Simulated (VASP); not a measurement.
Input of a VASP 6.6.1 run:

Contents of POSCAR:

```
BeTe
1.0
    0.0133992450      2.8278797543      2.8278797543
    2.8278797543      0.0133992450      2.8278797543
    2.8278797543      2.8278797543      0.0133992450
Be Te
1 1
Direct
    0.0002644529      0.0002644529      0.0002644529
    0.2497355471      0.2497355471      0.2497355471
```

Contents of INCAR.step1:

```
SYSTEM = BeTe
ALGO     = Normal         ! electronic algorithm
EDIFF    = 1E-5           ! SCF threshold, eV
ENCUT    = 520            ! plane-wave cutoff, eV
GGA      = PE             ! functional
ISIF     = 2              ! what is computed and relaxed
ISMEAR   = 0              ! smearing method
LASPH    = .True.         ! aspherical terms in the spheres
LCHARG   = .False.        ! write CHGCAR
LREAL    = .False.        ! projectors in reciprocal space
LWAVE    = .True.         ! write WAVECAR
NBANDS   = 11             ! bands
NELM     = 60             ! most SCF steps
PREC     = Accurate       ! precision mode
SIGMA    = 0.01           ! smearing width, eV
```

File INCAR.step2:

```
SYSTEM = BeTe
ALGO     = Normal         ! electronic algorithm
EDIFF    = 1E-6           ! SCF threshold, eV
ENCUT    = 520            ! plane-wave cutoff, eV
GGA      = PE             ! functional
HFSCREEN = 0.2079         ! screening, 1/A
ISIF     = 2              ! what is computed and relaxed
ISMEAR   = 0              ! smearing method
ISTART   = 1            
LASPH    = .True.         ! aspherical terms in the spheres
LCHARG   = .False.        ! write CHGCAR
LHFCALC  = .True.         ! exact exchange
LREAL    = .False.        ! projectors in reciprocal space
LWAVE    = .False.        ! write WAVECAR
NBANDS   = 11             ! bands
NELM     = 60             ! most SCF steps
PREC     = Accurate       ! precision mode
PRECFOCK = Normal       
SIGMA    = 0.01           ! smearing width, eV
```

File KPOINTS:

```
k-points
0
Gamma
  6 6 6
  0 0 0
```

Potentials or basis: VASP PAW PBE potentials, release 64 (Be, Te).

Launch:

```bash
$ cat potpaw_PBE.64/Be/POTCAR potpaw_PBE.64/Te/POTCAR > POTCAR
$ cp INCAR.step1 INCAR
$ mpirun -np 1 vasp_std > vasp.out
$ cp INCAR.step2 INCAR
$ mpirun -np 1 vasp_std > vasp.out
```

Task: Estimate the band gap on the k mesh.

Result: 2.63 eV (least direct gap 4.38 eV).

Task: Estimate the pressure.

Result: -0.5 GPa.

Stress tensor (GPa, compression positive):
```
-0.48 -0.25 -0.25
-0.25 -0.48 -0.25
-0.25 -0.25 -0.48
```

Caveat: the cell differs from its parent crystal (epitaxial 111 strain -0.5%); the PAW data sets were made with another functional, which shifts forces and pressure a little; spin-orbit coupling is left out, which moves the levels of the heavy elements. A k mesh can miss the band edges.

Run time: the HSE06 single point behind this (2 atoms in its input) needed 14 min of wall time on one MPI rank of Intel Xeon Platinum 8488C (Sapphire Rapids). The host was shared with other jobs, which can slow a run.
